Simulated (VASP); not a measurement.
Cd3O4:

```
Cd O
1.0
     5.96010   -1.55259    0.00000
     5.96010    1.55259    0.00000
    -2.40371    0.00000    5.00346
Cd O
3 4
Direct
  0.74400 0.74400 0.69700
  0.25600 0.25600 0.30300
  0.00000 0.00000 0.00000
  0.11300 0.11300 0.45300
  0.88700 0.88700 0.54700
  0.64000 0.64000 0.97200
  0.36000 0.36000 0.02800
```

* Program: VASP 6.6.1
* Task: relaxation of cell and atoms
* Functional: PBE
* Potentials or basis: VASP PAW PBE potentials, release 64 (Cd, O)
* Cutoff: 600 eV
* k mesh: 6 × 6 × 4
* Occupations: gaussian, width 0.1 eV
* Spin: no spin polarisation

At the start: pressure 12.2 GPa; volume 13.23 Å³/atom.

**Question.** How do energy, volume and symmetry change on relaxing?

**Answer.** Over 18 steps the energy falls by 281.1 meV/atom and the volume is 14.51 Å³/atom (+9.7 %); space group C2/m (No. 12, to 0.1 Å) before and after.

The path:
| step | energy change (eV) | largest force (eV/Å) | pressure (GPa) | volume (Å³) |
| --- | --- | --- | --- | --- |
| 1 | 0.0000 | 3.7743 | 12.15 | 92.60 |
| 2 | -0.9799 | 1.3132 | -5.87 | 106.68 |
| 3 | -0.9940 | 1.2326 | -4.44 | 104.77 |
| 4 | -1.3973 | 0.9858 | -1.11 | 101.81 |
| 5 | -1.5287 | 1.4717 | 3.61 | 98.56 |
| 6 | -1.7804 | 0.9003 | 2.06 | 99.74 |
| 7 | -1.8593 | 0.5040 | 0.89 | 100.83 |
| 8 | -1.8930 | 0.3014 | -0.07 | 101.79 |
| 9 | -1.9114 | 0.2801 | -1.28 | 103.14 |
| 10 | -1.9331 | 0.2767 | 0.06 | 101.86 |
| 11 | -1.9372 | 0.2777 | 0.99 | 101.03 |
| 12 | -1.9540 | 0.1388 | 0.61 | 101.30 |
| 13 | -1.9605 | 0.1450 | 0.25 | 101.60 |
| 14 | -1.9647 | 0.0776 | -0.28 | 102.03 |
| 15 | -1.9651 | 0.0870 | -0.49 | 102.21 |
| 16 | -1.9671 | 0.0705 | 0.05 | 101.62 |
| 17 | -1.9671 | 0.0691 | 0.10 | 101.57 |
| 18 | -1.9676 | 0.0219 | 0.02 | 101.60 |

Final structure:
```xyz
7
Lattice="5.9600 -1.6842 -0.1835 5.9600 1.6842 -0.1835 -2.5601 0.0000 5.1399" Properties=species:S:1:pos:R:3 pbc="T T T"
Cd    6.6310    0.0000    3.3578
Cd    2.7290    0.0000    1.4151
Cd    0.0000    0.0000    0.0000
O     0.4461    0.0000    2.1178
O     8.9138    0.0000    2.6551
O     7.6447    0.0000   -0.1906
O     1.7153    0.0000    4.9635
```

The PBE cell relaxation behind this (7 atoms in its input) took 44 min (wall time) on one MPI rank of Intel Xeon 6975P-C (Granite Rapids). Launch command: `mpirun -np 1 vasp_std > vasp.out`. The host was shared with other jobs.
